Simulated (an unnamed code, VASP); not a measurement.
One calculation of BAs, two programs

```
B As
1.0
     3.41099    0.00000    0.00000
    -1.70549    2.95400    0.00000
     0.00000    0.00000   21.84000
B As
1 1
Direct
  0.33333 0.66667 0.66247
  0.00000 0.00000 0.66018
```

Alike in both runs: task single point; functional PBEsol; dispersion D4; k mesh 12 × 12 × 1; occupations gaussian, width 0.04 eV; no spin polarisation.

|  | VASP | unnamed code |
| --- | --- | --- |
| version | VASP 6.6.1 | unnamed code |
| potentials or method | VASP PAW PBE potentials, release 64 (B, As) | scalar-relativistic, plane waves, PAW |
| plane-wave cutoff (eV) | 420 | 420 |
| valence electrons in the cell | 8 | 18 |

```tsv
	VASP	unnamed code	unnamed code less VASP
gap on the k mesh at the Fermi level (eV)	0.77	0.78	+0.010
least direct gap on the mesh (eV)	0.77	0.78	+0.010
rms of the force components (eV/Å)	0.042	0.044	+0.0020
```

VASP's potentials were made for PBE, not for PBEsol, and the unnamed code warns of the same on its side. Atom by atom the forces differ by 0.002 eV/Å (rms over components). VASP's potentials hold 8 valence electrons a cell and the unnamed code's 18, so a difference there can come from the potentials and not from the codes. The unnamed code's warnings: xc potential rough in thin density.

How long it took:

- unnamed code: 3.2 s of wall time on 2 threads of an Arm Neoverse V2, started by `dft run input.yaml --threads 2 --pin off --max-ram 5120MiB --backend cpu --events-out ev --progress --plain --runs-dir out`.

Each time is that of a single run on a shared host, so it is rough. A time includes anything else that the run computed. The unnamed code was a development build. These times show the scale of the cost.
